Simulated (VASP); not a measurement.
Write the native input for VASP 6.6.1 that does the following.

| Item | Value |
| --- | --- |
| Task | relaxation of cell and atoms |
| Functional | PBE |
| Potentials or basis | VASP PAW PBE potentials, release 64 (Ba_sv, Er_3, O), 4f in core |
| Cutoff | 600 eV |
| k mesh | 10 × 10 × 10 |
| Occupations | gaussian, width 0.1 eV |
| Spin | no spin polarisation |
| Dipole correction | no |
| Mended | yes |
| Further INCAR settings | ALGO = Normal; EDIFF = 1e-07; IBRION = 2; EDIFFG = -0.01; NSW = 100; ISIF = 3 |

The structure of BaErO4 lies in POSCAR:

```
BaErO4
1.0
    0.0000000000      3.3654962179      3.3654962179
    3.3654962179      0.0000000000      3.3654962179
    3.3654962179      3.3654962179      0.0000000000
Ba Er O
1 1 4
Direct
    0.7500000000      0.7500000000      0.7500000000
    0.0000000000      0.0000000000      0.0000000000
    0.3732370574      0.3732370574      0.3732370574
    0.8802888278      0.3732370574      0.3732370574
    0.3732370574      0.8802888278      0.3732370574
    0.3732370574      0.3732370574      0.8802888278
```

The cell was built from a structure type or drawn by symmetry, and may not be a known phase.

One way to write it, as run:

INCAR

```
SYSTEM = BaErO4
PREC     = Accurate       ! precision mode
ENCUT    = 600            ! plane-wave cutoff, eV
EDIFF    = 1E-7           ! SCF threshold, eV
ISMEAR   = 0              ! smearing method
SIGMA    = 0.1            ! smearing width, eV
LREAL    = .False.        ! projectors in reciprocal space
LASPH    = .True.         ! aspherical terms in the spheres
NELM     = 200            ! most SCF steps
ALGO     = Normal         ! electronic algorithm
ISIF     = 3              ! what is computed and relaxed
LWAVE    = .False.        ! write WAVECAR
LCHARG   = .False.        ! write CHGCAR
GGA      = PE             ! functional
IBRION   = 2              ! ionic algorithm
NSW      = 100            ! ionic steps
EDIFFG   = -0.01          ! ionic threshold
GGA_COMPAT= .False.      
NELMIN   = 4            
LMAXMIX  = 6              ! l up to which the mixer works
```

KPOINTS

```
regular mesh
0
Gamma
  10 10 10
  0 0 0
```

Potentials or basis: VASP PAW PBE potentials, release 64 (Ba_sv, Er_3, O), 4f in core.

Launch:

```console
$ cat potpaw_PBE.64/Ba_sv/POTCAR potpaw_PBE.64/Er_3/POTCAR potpaw_PBE.64/O/POTCAR > POTCAR
$ mpirun -np 1 vasp_std > vasp.out
```

Results of the run:

```yaml
Relaxed_volume: 12.87 Å³/atom
Relaxed_cell: a = 4.780 Å, b = 4.780 Å, c = 4.780 Å, α = 60.00°, β = 60.00°, γ = 60.00°
Space_group_after_relaxing_to_0.1_Å: F-43m (No. 216)
Energy_gained_by_relaxing: 0.8 meV/atom
Ionic_steps: 3
Pressure_after_relaxing: 0.0 GPa
Band_gap_on_the_k_mesh: zero (an odd number of electrons rules out a gap without spin polarisation)
```

Caveat: spin-orbit coupling is left out, which moves the levels of the heavy elements; the 4f electrons are frozen in the core, so they carry no moment and show no levels; an odd number of electrons without spin polarisation forces a metal; a magnetic or distorted state may lie lower; the run has no spin polarisation.

Wall time 2.3 min on 1 thread of Intel(R) Xeon(R) 6975P-C (Granite Rapids) (shared host), peak memory 0.32 GiB.
